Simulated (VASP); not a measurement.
# MgS: G0W0 quasiparticle levels with r2SCAN

MgS:

```
Mg S
1.0
     0.00000    2.60152    2.60152
     2.60152    0.00000    2.60152
     2.60152    2.60152    0.00000
Mg S
1 1
Direct
  0.00000 0.00000 0.00000
  0.50000 0.50000 0.50000
```

```json
{
  "Program": "VASP 6.6.1",
  "Task": "G0W0 quasiparticle levels",
  "Functional": "r2SCAN",
  "Potentials or basis": "VASP PAW PBE potentials, release 64 (Mg_GW, S_GW)",
  "Cutoff": "500 eV",
  "k mesh": "6 × 6 × 6",
  "Occupations": "gaussian, width 0.01 eV",
  "Spin": "no spin polarisation",
  "Dipole correction": "no",
  "GW scheme": "G0W0",
  "GW iterations": "1",
  "Cutoff of the response function": "150",
  "Frequency points": "96",
  "Empty bands": "46",
  "Further INCAR settings": "ALGO = EVGW0; EDIFF = 1e-08; NBANDS = 50"
}
```

The quasiparticle gap is 4.53 eV and the least direct quasiparticle gap is 5.52 eV. The band gap of the starting levels on the mesh is 3.43 eV. The least direct gap of the starting levels on the mesh is 4.62 eV.

It took 2.6 min on 1 thread of Intel(R) Xeon(R) 6975P-C (Granite Rapids) (shared host), peak memory 0.45 GiB.

Caveat: bands, screening cutoff and mesh are small and nothing is extrapolated, so the quasiparticle values aren't converged.
